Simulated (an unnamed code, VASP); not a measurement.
**TaN in VASP and in the unnamed code**

```
Ta N
1.0
     5.18500   -0.05185   -0.05185
    -2.63740    4.51627   -0.01898
    -0.02908   -0.02908    2.90800
Ta N
3 3
Direct
  0.00000 0.00000 0.00000
  0.33333 0.66667 0.50000
  0.66667 0.33333 0.50000
  0.50000 0.00000 0.00000
  0.50000 0.50000 0.00000
  0.00000 0.50000 0.00000
```

Change from the starting cell: equal xy, yz and zx shear strains of -2 %, PAW files.

Alike in both runs: task electric field gradients; functional LDA; k mesh 5 × 5 × 8; occupations fermi-dirac, width 0.03 eV; no spin polarisation.

|  | VASP | unnamed code |
| --- | --- | --- |
| version | VASP 6.6.1 | unnamed code |
| potentials or method | VASP PAW LDA potentials, release 64 (Ta_sv_GW, N) | PAW with the unnamed code's default frozen-core files, scalar-relativistic |
| plane-wave cutoff (eV) | 520 | 420 |
| valence electrons in the cell | 54 | 54 |

```csv
,VASP,unnamed code,unnamed code less VASP
rms of the force components (eV/Å),0.102,0.100,-0.0022
size of Vzz on the site where it differs most (V/Å²),407.6,453.9,+46.36
```

LDA's correlation is that of Perdew and Zunger in VASP and of Perdew and Wang (1992) in the unnamed code. Atom by atom the forces differ by 0.002 eV/Å (rms over components).

Neither program's run includes spin-orbit coupling.

Time and hardware:

- unnamed code: 13 s of wall time on 2 threads of an Intel Xeon Platinum 8375C (Ice Lake), started by `dft run input.yaml --threads 2 --pin off --max-ram 8192MiB --backend cpu --events-out ev --progress --plain --runs-dir out`.

Each run was timed once on a host shared with other jobs, which can slow it. A time includes anything else that the run computed. The unnamed code was a development build. These times show the scale of the cost.
